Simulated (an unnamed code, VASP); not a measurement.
## Tl2Br in VASP and in the unnamed code

```xyz
3
Lattice="2.0000 1.1547 7.4212 -2.0000 1.1547 7.4212 0.0000 -2.3094 7.4212" Properties=species:S:1:pos:R:3 pbc="T T T"
Tl    0.0000    0.0000   17.1299
Tl    0.0000    0.0000    5.1338
Br    0.0000    0.0000    0.0000
```

Alike in both runs: functional PBE; k mesh 12 × 12 × 12; occupations gaussian, width 0.1 eV; no spin polarisation.

The unnamed code relaxed the structure, and its values are those at the end. VASP's run is a single point on that final structure, the one shown.

|  | VASP | unnamed code |
| --- | --- | --- |
| version | VASP 6.6.1 | unnamed code |
| potentials or method | VASP PAW PBE potentials, release 64 (Tl_d, Br) | scalar-relativistic, plane waves, PAW |
| plane-wave cutoff (eV) | 520 | 420 |
| valence electrons in the cell | 33 | 33 |

```csv
,VASP,unnamed code,unnamed code less VASP
gap on the k mesh at the Fermi level (eV),none,none,-
pressure (GPa),0.0,0.0,+0.03
```

A gap of «none» marks a metal or a gap that the smearing closes.

Neither program's run includes spin-orbit coupling.

Run times:

|  | VASP | unnamed code |
| --- | --- | --- |
| wall time | not given | 147 s |
| run on | 1 core | 1 thread |
| processor | Intel Xeon 6975P-C (Granite Rapids) | Arm Neoverse V1 |
| launch command | `mpirun -np 1 vasp_std > vasp.out` | `dft run input.yaml --threads 1 --pin off --max-ram 2560MiB --backend cpu --events-out ev --progress --plain --runs-dir out` |

Each time is that of a single run on a shared host, so it is rough. The unnamed code's time covers its whole relaxation, of 6 steps. The unnamed code was a development build. These times show the scale of the cost.
